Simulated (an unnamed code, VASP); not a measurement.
Given: the input of a run of VASP 6.6.1 on AgBr.

INCAR

```
SYSTEM = AgBr
ALGO = Normal
EDIFF = 1E-6
ENCUT = 500
GGA = PE
GGA_COMPAT = .False.
ISIF = 2
ISMEAR = -1
LASPH = .True.
LCHARG = .True.
LELF = .True.
LREAL = .False.
LVHAR = .True.
LWAVE = .False.
NBANDS = 16
NELM = 120
PREC = Accurate
SIGMA = 0.05
```

Contents of KPOINTS:

```
k-points
0
Gamma
  8 8 8
  0 0 0
```

POSCAR

```
AgBr
1.0
    0.0000000000      2.8115590699      2.8115590699
    2.8115590699      0.0000000000      2.8115590699
    2.8115590699      2.8115590699      0.0000000000
Ag Br
1 1
Direct
    0.0000000000      0.0000000000      0.0000000000
    0.5000000000      0.5000000000      0.5000000000
```

Potentials or basis: VASP PAW PBE potentials, release 64 (Ag, Br).

Launch:

```console
$ cat potpaw_PBE.64/Ag/POTCAR potpaw_PBE.64/Br/POTCAR > POTCAR
$ mpirun -np 1 vasp_std > vasp.out
```

Translate it to the unnamed code. Potentials there: all-electron LAPW, scalar-relativistic.

As run (the cutoff follows the program's own potentials):

File input.yaml:

```yaml
crystal:
  lattice:
    - [0.0, 2.8115590699, 2.8115590699]
    - [2.8115590699, 0.0, 2.8115590699]
    - [2.8115590699, 2.8115590699, 0.0]
  atoms:
    - { symbol: Ag, position: [0.0, 0.0, 0.0] }
    - { symbol: Br, position: [0.5, 0.5, 0.5] }
kpoints:
  mp_grid: { grid: [8, 8, 8] }
scf:
  occupations: { method: fermi_dirac, width: 0.05 }
hamiltonian:
  xc: pbe
  pseudopotentials: { kind: all_electron, lapw: { basis_error: 0.0005 } }
output:
  forces: true
  stress: true
  eigenvalues: true
```

Potentials or basis: all-electron LAPW, scalar-relativistic.

The run is started by

```bash
$ dft run input.yaml --threads 1 --pin off --max-ram 2560MiB --backend cpu --events-out ev --progress --plain --runs-dir out
```

Both were run:

|  | VASP | unnamed code | unnamed code less VASP |
| --- | --- | --- | --- |
| gap on the k mesh at the Fermi level (eV) | 0.67 | 0.67 | +0.002 |
| least direct gap on the mesh (eV) | 2.83 | 2.84 | +0.002 |
| pressure (GPa) | 6.0 | 6.0 | +0.05 |

The unnamed code ran all-electron here, and VASP with PAW potentials.

Time and hardware:

|  | VASP | unnamed code |
| --- | --- | --- |
| wall time | not given | 6 s |
| run on | 1 core | 1 thread |
| processor | AMD EPYC 9R45 (Zen 5) | Intel Xeon Platinum 8488C (Sapphire Rapids) |
| launch command | `mpirun -np 1 vasp_std > vasp.out` | `dft run input.yaml --threads 1 --pin off --max-ram 2560MiB --backend cpu --events-out ev --progress --plain --runs-dir out` |

Each run was timed once on a host shared with other jobs, which can slow it. A run may also have computed things that aren't shown. The unnamed code was a development build.
